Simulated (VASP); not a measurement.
A run of VASP 6.6.1:

Contents of POSCAR:

```
MnO
1.0
    1.5467133207      0.8929953534      2.0335968973
   -1.5467133207      0.8929953534      2.0335968973
    0.0000000000     -1.7859907028      2.0335968991
Mn O
1 1
Direct
    1.0000000000      0.0000000000      0.0000000000
    0.5000000000      0.5000000000      0.5000000000
```

The input INCAR.step1:

```
PREC     = Accurate       # precision mode
ENCUT    = 520            # plane-wave cutoff, eV
EDIFF    = 1E-6           # SCF threshold, eV
ISMEAR   = 0              # smearing method
SIGMA    = 0.05           # smearing width, eV
LREAL    = False          # projectors in reciprocal space
LASPH    = True           # aspherical terms in the spheres
NELM     = 120            # most SCF steps
ALGO     = Normal         # electronic algorithm
ISIF     = 2              # what is computed and relaxed
LWAVE    = False          # write WAVECAR
LCHARG   = True           # write CHGCAR
LMAXMIX  = 4              # l up to which the mixer works
GGA      = PE             # functional
NBANDS   = 18             # bands
GGA_COMPAT= False        
NEDOS    = 2001           # points of the DOS
LORBIT   = 11             # projections on sites
```

Contents of KPOINTS.step1:

```
regular mesh
0
Gamma
  14 14 14
```

Contents of INCAR.step2:

```
PREC     = Accurate       # precision mode
ENCUT    = 520            # plane-wave cutoff, eV
EDIFF    = 1E-6           # SCF threshold, eV
ISMEAR   = -5             # smearing method
SIGMA    = 0.05           # smearing width, eV
LREAL    = False          # projectors in reciprocal space
LASPH    = True           # aspherical terms in the spheres
NELM     = 120            # most SCF steps
ALGO     = Normal         # electronic algorithm
ISIF     = 2              # what is computed and relaxed
LWAVE    = False          # write WAVECAR
LCHARG   = False          # write CHGCAR
LMAXMIX  = 4              # l up to which the mixer works
GGA      = PE             # functional
LORBIT   = 11             # projections on sites
NBANDS   = 18             # bands
NEDOS    = 1001           # points of the DOS
ICHARG   = 11             # starting density
GGA_COMPAT= False
```

Contents of KPOINTS.step2:

```
regular mesh
0
Gamma
  21 21 21
```

Potentials or basis: VASP PAW PBE potentials, release 64 (Mn_sv, O).

Command:

```sh
$ cat potpaw_PBE.64/Mn_sv/POTCAR potpaw_PBE.64/O/POTCAR > POTCAR
$ cp INCAR.step1 INCAR
$ cp KPOINTS.step1 KPOINTS
$ mpirun -np 1 vasp_std > vasp.out
$ cp INCAR.step2 INCAR
$ cp KPOINTS.step2 KPOINTS
$ mpirun -np 1 vasp_std > vasp.out
```

Hardware: 1 thread of AMD EPYC 9R45 96-Core Processor (Zen 5) (shared host).

Problem. Estimate the wall time of this run.

Solution. It took 120 s on 1 thread of AMD EPYC 9R45 96-Core Processor (Zen 5), with other jobs on the host, peak memory 0.32 GiB. Counts: k points 891.
